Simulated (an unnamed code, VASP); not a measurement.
One calculation of InO, two programs

```
In O
1.0
     3.45361    0.00000    0.00000
    -1.72681    2.99092    0.00000
     0.00000    0.00000   15.87710
In O
2 2
Cartesian
  1.7268 0.9970 9.3678
  1.7268 0.9970 6.5093
  0.0000 0.0000 10.1592
  0.0000 0.0000 5.7179
```

Alike in both runs: task single point; functional PBE-based global hybrid with a share of 0.3 of exact exchange; k mesh 4 × 4 × 1; no spin polarisation.

```csv
,VASP,unnamed code
version,VASP 6.6.1,unnamed code
potentials or method,"VASP PAW PBE potentials, release 64 (In_d, O), cutoff 520 eV","plane waves, PAW"
occupations,"gaussian, width 0.01 eV",fixed
valence electrons in the cell,38,38
```

|  | VASP | unnamed code | unnamed code less VASP |
| --- | --- | --- | --- |
| gap on the k mesh at the Fermi level (eV) | 2.38 | 2.35 | -0.034 |

VASP's potentials were made for PBE, not for PBE-based global hybrid.

The k mesh is coarse, so the values compare programs but aren't converged.

Cost of the runs:

|  | VASP | unnamed code |
| --- | --- | --- |
| wall time | not given | 45 s |
| run on | 1 core | 1 thread |
| processor | virtual AMD Turin | Arm Neoverse V1 |
| launch command | `mpirun -np 1 vasp_std > vasp.out` | not recorded |

Each time is that of a single run on a host shared with other jobs, which can slow it. A time includes anything else that the run computed. The unnamed code was a development build.
